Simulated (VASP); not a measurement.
A run of VASP 6.6.1 is set up as follows.

The input INCAR:

```
ALGO = Normal
DIPOL = 0.5 0.5 0.500
EDIFF = 1E-6
ENCUT = 400
GGA = PE
GGA_COMPAT = F
IDIPOL = 3
ISIF = 2
ISMEAR = 0
LASPH = T
LCHARG = F
LDIPOL = T
LREAL = F
LWAVE = F
NBANDS = 18
NELM = 120
NELMDL = -8
PREC = Accurate
SIGMA = 0.05
```

The input KPOINTS:

```
k-points
0
Gamma
  12 12 1
```

The input POSCAR:

```
TaS2
1.0
    3.3140000010      0.0000000000      0.0000000000
   -1.6570000010      2.8700081890      0.0000000000
    0.0000000000      0.0000000000     26.2878514800
Ta S
1 2
Direct
    0.0000000000      0.0000000000      0.5000000000
    0.3333333333      0.6666666667      0.4402019267
    0.3333333333      0.6666666667      0.5597980733
```

Potentials or basis: VASP PAW PBE potentials, release 64 (Ta_pv, S).

The run is started by

```sh
$ cat potpaw_PBE.64/Ta_pv/POTCAR potpaw_PBE.64/S/POTCAR > POTCAR
$ mpirun -np 1 vasp_std > vasp.out
```

Q: Estimate the band gap on the k mesh.

A: Zero (an odd number of electrons rules out a gap without spin polarisation).

Q: Predict the largest force.

A: 0.006 eV/Å.

Forces in eV/Å, atoms in the order of the input:
```
Ta   0.000  0.000  0.000
S    0.000  0.000 -0.006
S    0.000  0.000  0.006
```

Caveat: spin-orbit coupling is left out, which moves the levels of the heavy elements; an odd number of electrons without spin polarisation forces a metal; a magnetic or distorted state may lie lower.

The PBE single point behind this (3 atoms in its input) took 1.7 min on one MPI rank of Intel Xeon (Emerald Rapids). The host was shared with other jobs.
